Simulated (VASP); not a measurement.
# Si20H8Cl3 in VASP: notebook

The runs below take Si20H8Cl3 through single point, with PBE.

Program: VASP 6.6.1. These are calculated values, not measurements. Logs are shortened: lines on timing, memory, paths and dates and some standing lists are left out, and cuts for length are marked.

## (1) The cell of the first run

The cell holds a slab with vacuum, 31 atoms: a = 7.679 Å, b = 7.679 Å, c = 21.220 Å, α = 90.00°, β = 90.00°, γ = 90.00°.

## (2) Single point, PBE

INCAR

```
SYSTEM = Si20H8Cl3
ALGO = Normal
EDIFF = 1E-6
ENCUT = 400
GGA = PE
GGA_COMPAT = .False.
ISIF = 2
ISMEAR = -1
LASPH = .True.
LCHARG = .False.
LREAL = Auto
LWAVE = .False.
NBANDS = 76
NELM = 120
NELMDL = -8
PREC = Accurate
SIGMA = 0.02
```

KPOINTS

```
k-points
0
Gamma
  1 1 1
  0 0 0
```

POSCAR

```
Si20H8Cl3
1.0
    7.6791800000      0.0000000000      0.0000000000
    0.0000000000      7.6791800000      0.0000000000
    0.0000000000      0.0000000000     21.2197350000
H Si Cl
8 20 3
Direct
    0.4093926695      0.0000000000      0.0471259420
    0.0906086327      0.0000000000      0.0471259420
    0.9093939718      0.0000000000      0.0471259420
    0.5906099349      0.0000000000      0.0471259420
    0.4093926695      0.5000013022      0.0471259420
    0.0906086327      0.5000013022      0.0471259420
    0.9093939718      0.5000013022      0.0471259420
    0.5906099349      0.5000013022      0.0471259420
    0.2500006511      0.0000000000      0.0879134447
    0.7500019533      0.0000000000      0.0879134447
    0.2500006511      0.5000013022      0.0879134447
    0.7500019533      0.5000013022      0.0879134447
    0.2665649197      0.2557564740      0.1561565213
    0.7594170211      0.2506257179      0.1458453652
    0.2416534057      0.7472151975      0.1505673846
    0.7449363083      0.7539216427      0.1512648485
    0.0044536005      0.2621113192      0.2028206290
    0.5171385486      0.2625801192      0.2158509520
   -0.0091546233      0.7402743522      0.2161242824
    0.4789834331      0.7551847984      0.2179244934
   -0.0133868460     -0.0035290226      0.2757291738
    0.5064603252      0.0059511562      0.2737922976
   -0.0102484901      0.4868488563      0.2769308853
    0.5023192580      0.5046241916      0.2788630489
    0.2426170503      0.1165489024      0.2948811566
    0.7414984412      0.0856862321      0.3310079037
    0.2514591402      0.4092884917      0.3248108424
    0.7455223084      0.3993785795      0.3282227606
    0.7614615102      0.0285056477      0.4267772430
    0.2579311854      0.4466232072      0.4199675444
    0.7751999562      0.5020067247      0.4171211375
```

Potentials or basis: VASP PAW PBE potentials, release 64 (H, Si, Cl).

The run is started by

```console
> cat potpaw_PBE.64/H/POTCAR potpaw_PBE.64/Si/POTCAR potpaw_PBE.64/Cl/POTCAR > POTCAR
> mpirun -np 1 vasp_gam > vasp.out
```

OUTCAR:

```text
SYSTEM = Si20H8Cl3
   EDIFF = 1E-6
   ENCUT = 400
   GGA = PE
   ISIF = 2
   ISMEAR = -1
   LASPH = .True.
   LREAL = Auto
   NELM = 120
   NELMDL = -8
   PREC = Accurate

 ion  position               nearest neighbor table
   1  0.409  0.000  0.047-   9 1.50
   2  0.091  0.000  0.047-   9 1.50
   3  0.909  0.000  0.047-  10 1.50
   4  0.591  0.000  0.047-  10 1.50
   5  0.409  0.500  0.047-  11 1.50
   6  0.091  0.500  0.047-  11 1.50
   7  0.909  0.500  0.047-  12 1.50
   8  0.591  0.500  0.047-  12 1.50
   9  0.250  0.000  0.088-   1 1.50   2 1.50  15 2.35  13 2.44
  10  0.750  0.000  0.088-   4 1.50   3 1.50  14 2.28  16 2.32
  11  0.250  0.500  0.088-   5 1.50   6 1.50  15 2.32  13 2.37
  12  0.750  0.500  0.088-   8 1.50   7 1.50  14 2.28  16 2.37
  13  0.267  0.256  0.156-  17 2.24  18 2.30  11 2.37   9 2.44  25 3.14
  14  0.759  0.251  0.146-  17 2.24  12 2.28  10 2.28  18 2.38
  15  0.242  0.747  0.151-  20 2.32  11 2.32   9 2.35  19 2.38
  16  0.745  0.754  0.151-  10 2.32  19 2.34  12 2.37  20 2.48
  17  0.004  0.262  0.203-  14 2.24  13 2.24  23 2.34  21 2.56  25 2.90
  18  0.517  0.263  0.216-  24 2.29  13 2.30  22 2.32  14 2.38  25 2.92  28 3.14
  19  0.991  0.740  0.216-  23 2.34  16 2.34  21 2.34  15 2.38
  20  0.479  0.755  0.218-  22 2.27  15 2.32  24 2.33  16 2.48
  21  0.987  0.996  0.276-  25 2.21  26 2.32  19 2.34  17 2.56
  22  0.506  0.006  0.274-  25 2.24  26 2.26  20 2.27  18 2.32
  23  0.990  0.487  0.277-  28 2.27  27 2.33  19 2.34  17 2.34
  24  0.502  0.505  0.279-  27 2.28  28 2.29  18 2.29  20 2.33
  25  0.243  0.117  0.295-  21 2.21  22 2.24  27 2.34  17 2.90  18 2.92  13 3.14
  26  0.741  0.086  0.331-  29 2.08  22 2.26  21 2.32  28 2.41
  27  0.251  0.409  0.325-  30 2.04  24 2.28  23 2.33  25 2.34
  28  0.746  0.399  0.328-  31 2.06  23 2.27  24 2.29  26 2.41  18 3.14
  29  0.761  0.029  0.427-  26 2.08
  30  0.258  0.447  0.420-  27 2.04
  31  0.775  0.502  0.417-  28 2.06

  LATTYP: Found a simple tetragonal cell.
 ALAT       =     7.6791800000
 C/A-ratio  =     2.7632813660

  Lattice vectors:

 A1 = (   7.6791800000,   0.0000000000,   0.0000000000)
 A2 = (   0.0000000000,   7.6791800000,   0.0000000000)
 A3 = (   0.0000000000,   0.0000000000,  21.2197350000)

Analysis of symmetry for initial positions (statically):
=====================================================================
 Subroutine PRICEL returns:
 Original cell was already a primitive cell.

 Routine SETGRP: Setting up the symmetry group for a
 simple tetragonal supercell.

 Subroutine GETGRP returns: Found  1 space group operations
 (whereof  1 operations were pure point group operations)
 out of a pool of 16 trial point group operations.

The static configuration has the point symmetry C_1 .

Analysis of symmetry for dynamics (positions and initial velocities):
=====================================================================
 Subroutine PRICEL returns:
 Original cell was already a primitive cell.

 Routine SETGRP: Setting up the symmetry group for a
 simple tetragonal supercell.

 Subroutine GETGRP returns: Found  1 space group operations
 (whereof  1 operations were pure point group operations)
 out of a pool of 16 trial point group operations.

The dynamic configuration has the point symmetry C_1 .

 Subroutine INISYM returns: Found  1 space group operations
 (whereof  1 operations are pure point group operations),
 and found     1 'primitive' translations

----------------------------------------------------------------------------------------

                                     Primitive cell

  volume of cell :    1251.3236

  direct lattice vectors                    reciprocal lattice vectors
     7.679180000  0.000000000  0.000000000     0.130222237  0.000000000  0.000000000
     0.000000000  7.679180000  0.000000000     0.000000000  0.130222237  0.000000000
     0.000000000  0.000000000 21.219735000     0.000000000  0.000000000  0.047125942

  length of vectors
     7.679180000  7.679180000 21.219735000     0.130222237  0.130222237  0.047125942

  position of ions in fractional coordinates (direct lattice)
     0.409392670  0.000000000  0.047125942
     0.090608633  0.000000000  0.047125942
     0.909393972  0.000000000  0.047125942
     0.590609935  0.000000000  0.047125942
     0.409392670  0.500001302  0.047125942
     0.090608633  0.500001302  0.047125942
[... 23 lines left out ...]
     0.257931185  0.446623207  0.419967544
     0.775199956  0.502006725  0.417121137

  ion indices of the primitive-cell ions
   primitive index   ion index
                 1           1
                 2           2
                 3           3
                 4           4
                 5           5
                 6           6
[... 23 lines left out ...]
                30          30
                31          31

----------------------------------------------------------------------------------------

 KPOINTS: k-points

Automatic generation of k-mesh.
 Grid dimensions read from file:
 generate k-points for:    1    1    1

 Generating k-lattice:

  Cartesian coordinates                     Fractional coordinates (reciprocal lattice)
     0.130222237  0.000000000  0.000000000     1.000000000  0.000000000  0.000000000
     0.000000000  0.130222237  0.000000000     0.000000000  1.000000000  0.000000000
     0.000000000  0.000000000  0.047125942     0.000000000  0.000000000  1.000000000

  Length of vectors
     0.130222237  0.130222237  0.047125942

  Shift w.r.t. Gamma in fractional coordinates (k-lattice)
     0.000000000  0.000000000  0.000000000

 Subroutine IBZKPT returns following result:
 ===========================================

 Found      1 irreducible k-points:

 Following reciprocal coordinates:
            Coordinates               Weight
  0.000000  0.000000  0.000000      1.000000
   k-points           NKPTS =      1   k-points in BZ     NKDIM =      1   number of bands    NBANDS=     76
   number of dos      NEDOS =    301   number of ions     NIONS =     31
   total plane-waves  NPLWV = 350000
   dimension x,y,z NGX =    50 NGY =   50 NGZ =  140
   dimension x,y,z NGXF=   100 NGYF=  100 NGZF=  280
   ions per type =               8  20   3
   NGX,Y,Z   is equivalent  to a cutoff of  10.82, 10.82, 10.97 a.u.
   NGXF,Y,Z  is equivalent  to a cutoff of  21.65, 21.65, 21.94 a.u.
 SYSTEM =  Si20H8Cl3
   PREC   = accura    normal or accurate (medium, high low for compatibility)
   ISTART =      0    job   : 0-new  1-cont  2-samecut
   ICHARG =      2    charge: 1-file 2-atom 10-const
   ISPIN  =      1    spin polarized calculation?
   LNONCOLLINEAR =      F non collinear calculations
   LSORBIT =      F    spin-orbit coupling
   LASPH  =      T    aspherical Exc in radial PAW
   ENCUT  =  400.0 eV  29.40 Ry    5.42 a.u.  12.52 12.52 34.60*2*pi/ulx,y,z
   NELM   =    120;   NELMIN=  2; NELMDL= -8     # of ELM steps
   EDIFF  = 0.1E-05   stopping-criterion for ELM
   LREAL  =      T    real-space projection
   EDIFFG = 0.1E-04   stopping-criterion for IOM
   NSW    =      0    number of steps for IOM
   IBRION =     -1    ionic relax: 0-MD 1-quasi-New 2-CG
   NFREE  =      0    steps in history (QN), initial steepest desc. (CG)
   ISIF   =      2    stress and relaxation
   ISYM   =      2    0-nonsym 1-usesym 2-fastsym
   POTIM  = 0.5000    time-step for ionic-motion
   TEBEG  =    0.0;   TEEND  =   0.0 temperature during run
   PSTRESS=    0.0 pullay stress
   NELECT =     109.0000    total number of electrons
   NUPDOWN=      -1.0000    fix difference up-down
   EMIN   =  10.00;   EMAX   =-10.00  energy-range for DOS
   EFERMI =   0.00;   METHOD = LEGACY
   ISMEAR =    -1;   SIGMA  =   0.02  broadening in eV -4-tet -1-fermi 0-gaus
   EFERMI_NEDOS =   21; number of points for ismear=-14 and -15
   IALGO  =     38    algorithm
   IMIX   =      4    mixing-type and parameters
     AMIX     =   0.40;   BMIX     =  1.00
     AMIX_MAG =   1.60;   BMIX_MAG =  1.00
  volume/ion in A,a.u.               =      40.37       272.40
  Fermi-wavevector in a.u.,A,eV,Ry     =   0.725706  1.371385  7.165489  0.526649
  Thomas-Fermi vector in A             =   1.816495
   LORBIT       =      0    0 simple, 1 ext, 2 COOP (PROOUT), +10 PAW based schemes
   GGA     = PE    functional components
   LHFCALC =     F    Hartree Fock is set to
   AEXX    =    0.0000 exact exchange contribution
   IVDW    =     0    specifies the selected vdW correction
   LEPSILON=     F    determine dielectric tensor
   LRPA    =     F    only Hartree local field effects (RPA)
 non-spin polarized calculation
  energy-cutoff  :      400.00
  volume of cell :     1251.32
 maximum number of plane-waves:     11399
 NGX is ok and might be reduce to    50
   NGX = 25   NGY = 25   NGZ = 69

 number of electron     108.9999981 magnetization

 Free energy of the ion-electron system (eV)
  ---------------------------------------------------
  ext. energy  EPLUGINS =         0.00000000
  ---------------------------------------------------
  free energy    TOTEN  =      -133.46680227 eV

  energy without entropy =     -133.43907638  energy(sigma->0) =     -133.45293932

 E-fermi :  -0.9107     XC(G=0):  -4.3053

 val. band max:       -0.9107266052   @ k =   0.0000   0.0000   0.0000
 cond. band min:      -0.0027033953   @ k =   0.0000   0.0000   0.0000
 fundamental gap:      0.9080232099
 Fermi energy:        -0.9107266052

 k-point     1 :       0.0000    0.0000    0.0000
  band No.  band energies     occupation
      1     -16.9960      2.00000
      2     -16.8780      2.00000
      3     -16.6754      2.00000
      4     -12.8825      2.00000
      5     -11.5579      2.00000
      6     -10.9777      2.00000
[... 58 lines left out ...]
     65       1.5787      0.00000
     66       1.7201      0.00000
 [bands above 66 left out]

------------------------ aborting loop because EDIFF is reached ----------------------------------------

  FORCE on cell =-STRESS in cart. coord.  units (eV):
  Direction    XX          YY          ZZ          XY          YZ          ZX
  --------------------------------------------------------------------------------------
  -------------------------------------------------------------------------------------
  Total       46.3521122     16.1532739      1.4074814      0.8855505      1.7231113      1.2993148
  in kB       59.3485975     20.6824264      1.8021195      1.1338465      2.2062477      1.6636246
  external PRESSURE =      27.2777145 kB  Pullay stress =       0.0000000 kB

 VOLUME and BASIS-vectors are now :
 -----------------------------------------------------------------------------
  energy-cutoff  :      400.00
  volume of cell :     1251.32
      direct lattice vectors                 reciprocal lattice vectors
     7.679180000  0.000000000  0.000000000     0.130222237  0.000000000  0.000000000
     0.000000000  7.679180000  0.000000000     0.000000000  0.130222237  0.000000000
     0.000000000  0.000000000 21.219735000     0.000000000  0.000000000  0.047125942

 POSITION                                       TOTAL-FORCE (eV/Angst)
 -----------------------------------------------------------------------------------
      3.14380      0.00000      1.00000        -0.908808     -0.122670      0.092793
      0.69580      0.00000      1.00000         0.905887      0.122292      0.144633
      6.98340      0.00000      1.00000        -0.910911     -0.083223      0.064627
      4.53540      0.00000      1.00000         0.890513     -0.018880      0.092703
      3.14380      3.83960      1.00000        -0.856903      0.116549      0.054714
      0.69580      3.83960      1.00000         0.841859     -0.104874      0.160586
[... 23 lines left out ...]
      1.98070      3.42970      8.91160         0.023112     -0.016076      0.681915
      5.95290      3.85500      8.85120        -0.021906      0.085253      0.577831
 -----------------------------------------------------------------------------------
    total drift:                                0.003772      0.001543      0.008024

  FREE ENERGIE OF THE ION-ELECTRON SYSTEM (eV)
  ---------------------------------------------------
  free  energy   TOTEN  =      -133.4668022677 eV

  energy  without entropy=     -133.4390763805  energy(sigma->0) =     -133.45293932
```

It took 3.1 min on 1 thread of Intel Xeon 8481C, shared host; peak memory 0.71 GiB.

What came out:

```
Free energy            : -133.4668 eV
Largest force          : 1.619 eV/Å
Band gap on the k mesh : zero (an odd number of electrons rules out a gap without spin polarisation)
```

Forces in eV/Å, atoms in the order of the input:
```
H   -0.909 -0.123  0.093
H    0.906  0.122  0.145
H   -0.911 -0.083  0.065
H    0.891 -0.019  0.093
H   -0.857  0.117  0.055
H    0.842 -0.105  0.161
H   -0.908  0.097  0.029
H    0.873 -0.022  0.032
Si   0.138  0.472  0.504
Si  -0.011 -0.089 -0.464
Si   0.243 -0.266  0.148
Si  -0.077  0.639 -0.358
Si   0.043 -0.608 -1.100
Si  -0.742 -0.022  0.351
Si  -0.420  0.352  0.226
Si  -0.757 -0.591  0.470
Si   0.341 -0.789  1.018
Si   0.322 -0.384 -1.169
Si   0.060  0.187  0.018
Si   1.367 -0.445 -0.746
Si  -0.226  0.410 -0.494
Si  -0.734  0.137  0.178
Si   0.484  0.185 -0.644
Si  -0.051  0.252 -0.051
Si   0.289  0.064 -0.012
Si   0.588  0.317  0.530
Si  -0.559  0.008 -0.382
Si  -0.108  0.284  0.180
Cl  -0.120 -0.165 -0.135
Cl   0.023 -0.016  0.682
Cl  -0.022  0.085  0.578
```

Levels at points of the mesh, in eV from the Fermi level:
| k point | band 51 | band 52 | band 53 | band 54 | band 55 | band 56 | band 57 | band 58 |
| --- | --- | --- | --- | --- | --- | --- | --- | --- |
| (0.00, 0.00, 0.00) | -1.16 | -1.08 | -0.84 | -0.68 | 0.00 | 0.91 | 1.10 | 1.19 |

Caveat: the k points lie up to 0.82 Å⁻¹ apart, too coarse for converged energies and pressures of a metal; there is no dipole correction, which matters where the two faces differ; an odd number of electrons without spin polarisation forces a metal; a magnetic or distorted state may lie lower.

## (3) Single point, PBE

INCAR

```
SYSTEM = Si20H8Cl3
PREC     = Accurate       ! precision mode
ENCUT    = 400            ! plane-wave cutoff, eV
EDIFF    = 1E-6           ! SCF threshold, eV
ISMEAR   = -1             ! smearing method
SIGMA    = 0.02           ! smearing width, eV
LREAL    = Auto         
LASPH    = .True.         ! aspherical terms in the spheres
NELM     = 120            ! most SCF steps
ALGO     = Normal         ! electronic algorithm
ISIF     = 2              ! what is computed and relaxed
LWAVE    = .False.        ! write WAVECAR
LCHARG   = .False.        ! write CHGCAR
GGA      = PE             ! functional
NBANDS   = 76             ! bands
GGA_COMPAT= .False.      
NELMDL   = -8
```

KPOINTS

```
Automatic mesh
0
Gamma
  1 1 1
  0 0 0
```

POSCAR

```
Si20H8Cl3
1.0
    7.6791800000      0.0000000000      0.0000000000
    0.0000000000      7.6791800000      0.0000000000
    0.0000000000      0.0000000000     21.2197350000
H Si Cl
8 20 3
Direct
    0.4093926695      0.0000000000      0.0471259420
    0.0906086327      0.0000000000      0.0471259420
    0.9093939718      0.0000000000      0.0471259420
    0.5906099349      0.0000000000      0.0471259420
    0.4093926695      0.5000013022      0.0471259420
    0.0906086327      0.5000013022      0.0471259420
    0.9093939718      0.5000013022      0.0471259420
    0.5906099349      0.5000013022      0.0471259420
    0.2500006511      0.0000000000      0.0879134447
    0.7500019533      0.0000000000      0.0879134447
    0.2500006511      0.5000013022      0.0879134447
    0.7500019533      0.5000013022      0.0879134447
    0.2745735873      0.2511856735      0.1545636644
    0.7577241320      0.2545844739      0.1453364050
    0.2323555380      0.7499498644      0.1511234707
    0.7337502181      0.7502623978      0.1530603469
    0.0092848455      0.2539203405      0.2045218755
    0.5283376611      0.2673332309      0.2154315311
   -0.0056516451      0.7415114635      0.2171563405
    0.4807023667      0.7603676434      0.2156435978
   -0.0141551572      0.0014454668      0.2730005818
    0.4985818798      0.0048963561      0.2742776948
   -0.0092718233      0.4886068565      0.2757762998
    0.5007305468      0.5159925930      0.2799893590
    0.2342828271      0.1164317023      0.2938019726
    0.7428267081      0.0800606315      0.3321860523
    0.2402990944      0.4073221360      0.3244102719
    0.7392846632      0.3964746236      0.3295187240
    0.7678293776      0.0301334257      0.4261457554
    0.2637911860      0.4545016525      0.4204011030
    0.7864381353      0.4950398350      0.4180259556
```

Potentials or basis: VASP PAW PBE potentials, release 64 (H, Si, Cl).

The run is started by

```console
> cat potpaw_PBE.64/H/POTCAR potpaw_PBE.64/Si/POTCAR potpaw_PBE.64/Cl/POTCAR > POTCAR
> mpirun -np 1 vasp_gam > vasp.out
```

It took 3.9 min on 1 thread of Intel Xeon 8481C, shared host; peak memory 0.69 GiB.

Results (log left out):

| Property | Result |
| --- | --- |
| Free energy | -133.5166 eV |
| Largest force | 1.266 eV/Å |
| Band gap on the k mesh | zero (an odd number of electrons rules out a gap without spin polarisation) |

Forces on the atoms (eV/Å):
```
H   -0.884 -0.226  0.070
H    0.901  0.201  0.122
H   -0.922 -0.140  0.094
H    0.870  0.009  0.051
H   -0.830  0.193  0.070
H    0.867 -0.145  0.129
H   -0.917  0.193  0.054
H    0.842 -0.067 -0.005
Si   0.109  0.358  0.349
Si  -0.143 -0.186 -0.152
Si   0.078 -0.251  0.289
Si  -0.164  0.861 -0.468
Si  -0.057 -0.170 -0.583
Si   0.273 -0.609  0.432
Si   0.682  0.059 -0.118
Si   0.731 -0.132  0.043
Si   0.164 -0.134  0.320
Si  -0.505 -0.383 -0.513
Si  -1.136  0.317 -0.204
Si   0.320 -0.664 -0.426
Si  -1.092 -0.273 -0.298
Si  -0.024  0.881  0.279
Si  -0.756 -0.309 -0.349
Si  -0.679 -0.707 -0.007
Si   1.193  0.356  0.233
Si  -0.122  0.508 -0.407
Si   0.796  0.375  0.039
Si   0.507  0.502 -0.319
Cl  -0.013 -0.364  0.523
Cl  -0.050 -0.150  0.167
Cl  -0.040  0.097  0.582
```

Levels at points of the mesh, in eV from the Fermi level:
| k point | band 52 | band 53 | band 54 | band 55 | band 56 | band 57 |
| --- | --- | --- | --- | --- | --- | --- |
| (0.00, 0.00, 0.00) | -1.06 | -0.92 | -0.73 | 0.00 | 0.90 | 1.09 |

Caveat: the k points lie up to 0.82 Å⁻¹ apart, too coarse for converged energies and pressures of a metal; there is no dipole correction, which matters where the two faces differ; an odd number of electrons without spin polarisation forces a metal; a magnetic or distorted state may lie lower.

The gap in the log of VASP goes by the Fermi energy; the results here count the filled bands.